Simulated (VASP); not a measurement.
A run of VASP 6.6.1:

The input INCAR:

```
PREC = Accurate
ENCUT = 520
EDIFF = 1E-7
ISMEAR = 1
SIGMA = 0.025
LREAL = False
LASPH = True
NELM = 100
ALGO = Normal
ISIF = 2
LWAVE = False
LCHARG = True
GGA = PS
LELF = True
LVHAR = True
NBANDS = 16
```

Contents of KPOINTS:

```
regular mesh
0
Gamma
  5 5 4
```

The input POSCAR:

```
Te
1.0
    3.8202894285     -2.1482026000      0.0000000000
    3.8202894285      2.1482026000      0.0000000000
   -0.0942908673      0.0000000000      5.9760906531
Te
3
Direct
   -0.0009010000      0.0019210000      0.0052340000
    0.3110890000      0.3045200000      0.3383540000
    0.6963100000      0.6803800000      0.6625110000
```

Potentials or basis: VASP PAW PBE potentials, release 64 (Te).

Command:

```bash
$ cat potpaw_PBE.64/Te/POTCAR > POTCAR
$ mpirun -np 1 vasp_std > vasp.out
```

Hardware: 1 thread of Intel(R) Xeon(R) 6975P-C (Granite Rapids), on a shared host.

**Question.** How long does it take, and how much memory?

**Answer.** Wall time 28 s on 1 thread of Intel(R) Xeon(R) 6975P-C (Granite Rapids), with other jobs on the host, peak memory 0.26 GiB. Counts: scf iterations 13, k points 51.
